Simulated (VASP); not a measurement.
Set up this calculation in VASP 6.6.1, as the native input.

* Task: single point
* Functional: PBEsol
* Potentials or basis: VASP PAW PBE potentials, release 64 (K_sv, Mn_pv, Mg, F)
* Cutoff: 520 eV
* k mesh: 3 × 3 × 2
* Occupations: gaussian, width 0.05 eV
* Spin: collinear spin, ferromagnetic start
* Starting moments: [0.0, 0.0, 0.0, 0.0, 4.5, 0.0, 0.0, 0.0, 0.0, 0.0, 0.0, 0.0, 0.0, 0.0, 0.0, 0.0, 0.0, 0.0, 0.0, 0.0] μB
* Fixed moment: 4.5 μB
* Dipole correction: no
* Further INCAR settings: LREAL = Auto; ALGO = Normal; EDIFF = 1e-06; NBANDS = 90

The structure of K4Mg3MnF12 lies in POSCAR:

```
K4Mg3MnF12
1.0
    3.9897000000      3.9897000000      0.0000000000
   -3.9897000000      3.9897000000      0.0000000000
    0.0000000000      0.0000000000      7.9794000000
K Mn Mg F
4 1 3 12
Direct
    0.5000000000      0.0000000000      0.2525222559
    0.5000000000      0.0000000000      0.7474777441
    0.0000000000      0.5000000000      0.2525222559
    0.0000000000      0.5000000000      0.7474777441
    0.0000000000      0.0000000000      1.0000000000
    0.0000000000      0.0000000000      0.5000000000
    0.5000000000      0.5000000000      1.0000000000
    0.5000000000      0.5000000000      0.5000000000
    0.2579598194      0.7420401806      1.0000000000
    0.2504529799      0.7495470201      0.5000000000
    0.7420401806      0.2579598194      1.0000000000
    0.7495470201      0.2504529799      0.5000000000
    0.2579598194      0.2579598194      1.0000000000
    0.2504529799      0.2504529799      0.5000000000
    0.7420401806      0.7420401806      1.0000000000
    0.7495470201      0.7495470201      0.5000000000
    0.0000000000      0.0000000000      0.2589899289
    0.0000000000      0.0000000000      0.7410100711
    0.5000000000      0.5000000000      0.2516091629
    0.5000000000      0.5000000000      0.7483908371
```

One way to write it, as run:

INCAR

```
  PREC = Accurate
  ENCUT = 520
  EDIFF = 1E-6
  ISMEAR = 0
  SIGMA = 0.05
  LREAL = Auto
  LASPH = T
  NELM = 150
  ALGO = Normal
  ISIF = 2
  LWAVE = F
  LCHARG = F
  ISPIN = 2
  MAGMOM = 0 0 0 0 4.5 0 0 0 0 0 0 0 0 0 0 0 0 0 0 0
  LORBIT = 11
  NUPDOWN = 4.5
  LMAXMIX = 4
  GGA = PS
  NBANDS = 90
```

KPOINTS

```
Automatic mesh
0
Gamma
  3 3 2
```

Potentials or basis: VASP PAW PBE potentials, release 64 (K_sv, Mn_pv, Mg, F).

Command:

```console
$ cat potpaw_PBE.64/K_sv/POTCAR potpaw_PBE.64/Mn_pv/POTCAR potpaw_PBE.64/Mg/POTCAR potpaw_PBE.64/F/POTCAR > POTCAR
$ mpirun -np 1 vasp_std > vasp.out
```

It gave:

The pressure is 2.1 GPa and the largest force is 0.307 eV/Å. The net moment is 4.50 μB per cell. The site moments are K -0.00; Mn +4.10; Mg +0.00, +0.01 (each value once); F +0.03, +0.00, +0.04 (each value once) μB. The valence electrons inside the program's atomic spheres are K 7.56; Mn 11.40; Mg 0.39, 0.41, 0.38; F 6.11, 6.12 (each value once).

Caveat: the k points lie up to 0.39 Å⁻¹ apart; the PAW data sets were made with another functional, which shifts forces and pressure a little; the total moment is fixed, so each spin has its own Fermi level and the state may be an excited one; a cell with one magnetic atom can't hold antiferromagnetic order, which such compounds often take.

It took 9.6 min on 1 thread of Oxide Virtual Turin-like Processor, with other jobs on the host, peak memory 0.46 GiB.
